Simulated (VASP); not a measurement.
SiO2, 21 atoms in the cell. The cell holds a disordered packing, 21 atoms: a = 6.651 Å, b = 7.206 Å, c = 6.939 Å, α = 92.65°, β = 91.55°, γ = 95.07°. 

- Program: VASP 6.6.1
- Task: single point
- Functional: PBE
- Potentials or basis: VASP PAW PBE potentials, release 64 (Si, O)
- Cutoff: 520 eV
- k mesh: 1 × 1 × 1, shifted
- Occupations: fermi-dirac, width 0.2482 eV
- Spin: no spin polarisation
- Dipole correction: no
- Further INCAR settings: LREAL = Auto; ALGO = Normal; EDIFF = 1e-06; NBANDS = 72; ISYM = -1

Potentials or basis: VASP PAW PBE potentials, release 64 (Si, O).

Command:

```bash
$ cat potpaw_PBE.64/Si/POTCAR potpaw_PBE.64/O/POTCAR > POTCAR
$ mpirun -np 1 vasp_std > vasp.out
```

Hardware: 1 thread of Intel Xeon 8259CL, on a shared host.

Question: Estimate the wall time of this run.

Answer: Wall time 100 s on 1 thread of Intel Xeon 8259CL (shared host), peak memory 0.3 GiB. Counts: scf iterations 17, k points 1.
